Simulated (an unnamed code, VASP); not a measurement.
Al3GaN4 in VASP and in the unnamed code

File POSCAR:

```
Al3GaN4
1.0
    4.4012397301      0.0000000000      0.0000000000
    0.0000000000      4.4012397301      0.0000000000
    0.0000000000      0.0000000000      4.4012397301
Al Ga N
3 1 4
Direct
    0.5000000000      0.5000000000      0.0000000000
    0.5000000000      0.0000000000      0.5000000000
    0.0000000000      0.5000000000      0.5000000000
    0.0000000000      0.0000000000      0.0000000000
    0.7444600747      0.7444600747      0.2555399253
    0.7444600747      0.2555399253      0.7444600747
    0.2555399253      0.7444600747      0.7444600747
    0.2555399253      0.2555399253      0.2555399253
```

INCAR.step1

```
ALGO     = Normal         # electronic algorithm
EDIFF    = 1E-5           # SCF threshold, eV
ENCUT    = 1460           # plane-wave cutoff, eV
GGA      = PE             # functional
GGA_COMPAT= F            
ISMEAR   = 0              # smearing method
LASPH    = T              # aspherical terms in the spheres
LCHARG   = F              # write CHGCAR
LREAL    = F              # projectors in reciprocal space
LWAVE    = T              # write WAVECAR
NBANDS   = 31             # bands
NELM     = 120            # most SCF steps
PREC     = Accurate       # precision mode
SIGMA    = 0.01           # smearing width, eV
```

INCAR.step2

```
ALGO     = Normal         # electronic algorithm
EDIFF    = 1E-6           # SCF threshold, eV
ENCUT    = 1460           # plane-wave cutoff, eV
GGA_COMPAT= F            
ISIF     = 2              # what is computed and relaxed
ISMEAR   = 0              # smearing method
ISTART   = 1            
LASPH    = T              # aspherical terms in the spheres
LCHARG   = F              # write CHGCAR
LMIXTAU  = T            
LREAL    = F              # projectors in reciprocal space
LWAVE    = F              # write WAVECAR
METAGGA  = R2SCAN         # meta-GGA
NBANDS   = 31             # bands
NELM     = 120            # most SCF steps
PREC     = Accurate       # precision mode
SIGMA    = 0.01           # smearing width, eV
```

The input KPOINTS:

```
k-points
0
Gamma
  6 6 6
```

Input for the unnamed code:

```yaml
crystal:
  lattice:
    - [4.4012397301, 0.0, 0.0]
    - [0.0, 4.4012397301, 0.0]
    - [0.0, 0.0, 4.4012397301]
  atoms:
    - { symbol: Al, position: [0.5, 0.5, 0.0] }
    - { symbol: Al, position: [0.5, 0.0, 0.5] }
    - { symbol: Al, position: [0.0, 0.5, 0.5] }
    - { symbol: Ga, position: [0.0, 0.0, 0.0] }
    - { symbol: "N", position: [0.7444600747, 0.7444600747, 0.2555399253] }
    - { symbol: "N", position: [0.7444600747, 0.2555399253, 0.7444600747] }
    - { symbol: "N", position: [0.2555399253, 0.7444600747, 0.7444600747] }
    - { symbol: "N", position: [0.2555399253, 0.2555399253, 0.2555399253] }
kpoints:
  mp_grid: { grid: [6, 6, 6] }
  band_path:
    path:
      - [0.0, 0.0, 0.0]
      - [0.0, 0.5, 0.0]
      - [0.5, 0.5, 0.0]
      - [0.5, 0.5, 0.5]
      - [-0.109375, -0.109375, 0.0]
      - [-0.018229, 0.0, 0.0]
    npoints: 1
hamiltonian:
  xc: r2scan
scf:
  occupations: { method: fixed }
  n_extra_bands: 6
output:
  forces: true
  stress: true
  eigenvalues: true
```

Alike in both runs: task single point; functional r2SCAN; k mesh 6 × 6 × 6; no spin polarisation.

```csv
,VASP,unnamed code
version,VASP 6.6.1,unnamed code
potentials or method,"VASP PAW PBE potentials, release 64 (Al, Ga_d, N_h)","plane waves, PAW"
plane-wave cutoff (eV),1460,500
occupations,"gaussian, width 0.01 eV",fixed
valence electrons in the cell,42,42
```

```csv
,VASP,unnamed code,unnamed code less VASP
gap on the k mesh at the Fermi level (eV),4.00,4.01,+0.003
pressure (GPa),-0.1,0.0,+0.14
rms of the force components (eV/Å),0.032,0.000,-0.0314
```

VASP's potentials were made for PBE, not for r2SCAN. Atom by atom the forces differ by 0.031 eV/Å (rms over components).

Cost of the runs:

- unnamed code: 4.7 s of wall time on 4 threads of an Arm Neoverse V1, started by `dft run input.yaml --threads 4 --pin off --max-ram 5529MiB --backend cpu --events-out ev --progress --plain --runs-dir out`.

Each time is that of a single run on a host shared with other jobs, which can slow it. A run may also have computed things that aren't shown. The unnamed code was a development build. These times show the scale of the cost.
